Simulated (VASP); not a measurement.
**Si (a cell with a defect): single point with PBE**

The system is Si (a cell with a defect).

```
Si
1.0
    10.86000    0.00000    0.00000
     0.00000   10.86000    0.00000
     0.00000    0.00000   10.86000
Si
63
Direct
  0.49903 0.00096 0.00068
  0.62533 0.12470 0.12519
  0.74990 0.24992 0.99960
  0.87539 0.37443 0.12519
  0.75025 0.99991 0.25055
  0.87627 0.12367 0.37500
  0.99984 0.99992 0.99981
  0.12376 0.12255 0.12740
  0.25073 0.24865 0.00055
  0.37505 0.37425 0.12495
  0.50020 0.49972 0.99982
  0.62554 0.62500 0.12487
  0.75123 0.74905 0.00043
  0.87745 0.87621 0.12773
  0.24758 0.99525 0.25165
  0.37206 0.12224 0.37583
  0.49936 0.24855 0.24922
  0.62442 0.37568 0.37535
  0.75134 0.50061 0.24890
  0.87751 0.62788 0.37619
  0.49995 0.99985 0.49963
  0.62477 0.12513 0.62482
  0.75026 0.24952 0.50021
  0.87482 0.37486 0.62484
  0.75003 0.00053 0.74951
  0.87471 0.12501 0.87488
  0.99906 0.50082 0.00090
  0.12686 0.62666 0.12666
  0.25009 0.74982 0.99889
  0.37347 0.87329 0.12618
  0.00017 0.24953 0.25061
  0.12473 0.37495 0.37499
  0.25010 0.49888 0.24977
  0.37334 0.62645 0.37308
  0.50080 0.74984 0.24969
  0.62492 0.87513 0.37484
  0.00215 0.99740 0.49772
  0.12478 0.12369 0.62379
  0.24899 0.24931 0.49958
  0.37447 0.37424 0.62445
  0.49894 0.50066 0.50093
  0.62538 0.62526 0.62446
  0.75026 0.75087 0.49966
  0.87597 0.87509 0.62404
  0.24915 0.99969 0.74955
  0.37453 0.12470 0.87447
  0.50016 0.24998 0.74998
  0.62494 0.37518 0.87499
  0.75005 0.49966 0.74980
  0.87538 0.62516 0.87450
  0.00441 0.75225 0.25212
  0.99988 0.49986 0.49975
  0.12369 0.62756 0.62242
  0.24763 0.75190 0.49545
  0.37227 0.87610 0.62228
  0.99941 0.24960 0.74962
  0.12459 0.37568 0.87554
  0.25093 0.50045 0.74853
  0.37504 0.62495 0.87429
  0.49935 0.74908 0.74853
  0.62429 0.87563 0.87541
  0.00016 0.75063 0.74964
  0.12473 0.87504 0.87498
```

```yaml
Program: VASP 6.6.1
Task: single point
Functional: PBE
Potentials_or_basis: VASP PAW PBE potentials, release 64 (Si)
Cutoff: 520 eV
k_mesh: 1 × 1 × 1
Occupations: gaussian, width 0.05 eV
Spin: collinear spin
```

| Item | Value |
| --- | --- |
| Largest force | 0.025 eV/Å |
| Net moment | 1.00 μB per cell |
| Site moments | Si +0.01, +0.00, +0.04, -0.00, +0.14, +0.03 (each value once) μB |
| Valence electrons inside the program's atomic spheres | Si 1.69, 1.70, 1.68, 1.63, 1.65 (each value once) |

Forces in eV/Å, atoms in the order of the input:
```
Si   0.000  0.002  0.004
Si  -0.019  0.003 -0.003
Si   0.003  0.001  0.002
Si  -0.010  0.017  0.003
Si  -0.002 -0.011  0.011
Si  -0.013  0.010  0.001
Si   0.004 -0.002 -0.014
Si  -0.007 -0.003  0.000
Si   0.011  0.003 -0.006
Si   0.000 -0.010 -0.005
Si  -0.009  0.000 -0.010
Si   0.010  0.000  0.000
Si   0.005 -0.002  0.000
Si  -0.007  0.001 -0.016
Si  -0.003 -0.010  0.018
Si   0.000  0.006  0.002
Si  -0.003  0.002 -0.011
Si  -0.001  0.002  0.005
Si   0.005  0.004  0.003
Si  -0.007 -0.005 -0.010
Si   0.002  0.000  0.000
Si   0.013 -0.001  0.007
Si   0.004 -0.007  0.006
Si   0.004 -0.012  0.009
Si   0.009  0.004 -0.008
Si   0.004  0.005 -0.015
Si  -0.003  0.008  0.006
Si  -0.002  0.001 -0.006
Si   0.000 -0.004 -0.006
Si   0.001 -0.007  0.005
Si   0.010  0.002  0.009
Si   0.010 -0.001  0.000
Si   0.000 -0.006  0.002
Si   0.001  0.008  0.003
Si   0.008  0.002  0.003
Si  -0.002 -0.004  0.002
Si   0.011 -0.021 -0.006
Si  -0.009  0.005  0.005
Si   0.003  0.014 -0.011
Si   0.001  0.014  0.000
Si   0.002  0.012 -0.002
Si  -0.014  0.003  0.003
Si  -0.011 -0.004  0.004
Si  -0.006  0.005 -0.006
Si   0.003 -0.009  0.007
Si   0.001 -0.005  0.008
Si   0.005 -0.007 -0.011
Si  -0.011  0.000  0.003
Si  -0.001  0.002 -0.008
Si  -0.007  0.008  0.015
Si   0.014  0.002  0.012
Si   0.006 -0.014  0.006
Si  -0.001 -0.002  0.004
Si   0.002  0.009 -0.007
Si  -0.009  0.003  0.004
Si  -0.001  0.000 -0.003
Si  -0.010 -0.002 -0.004
Si  -0.002  0.007 -0.001
Si   0.000 -0.011 -0.011
Si   0.002 -0.011 -0.001
Si   0.003  0.000  0.009
Si   0.002  0.002  0.003
Si   0.009  0.004 -0.002
```

Levels at points of the mesh, in eV from the Fermi level:
Spin up:
| k point | band 124 | band 125 | band 126 | band 127 | band 128 | band 129 |
| --- | --- | --- | --- | --- | --- | --- |
| (0.00, 0.00, 0.00) | -0.82 | -0.82 | -0.03 | 0.04 | 0.05 | 0.25 |
Spin down:
```tsv
k point	band 123	band 124	band 125	band 126	band 127	band 128
(0.00, 0.00, 0.00)	-0.79	-0.79	-0.77	0.11	0.12	0.21
```

Run time: 24 min on 1 thread of AMD EPYC (Zen 3), with other jobs on the host, peak memory 1.4 GiB.

Caveat: the k points lie up to 0.58 Å⁻¹ apart; the cell carries a net charge on a neutralising background, which shifts energy and pressure; the cell is charged against a uniform background, so pressure and absolute levels hang on convention.
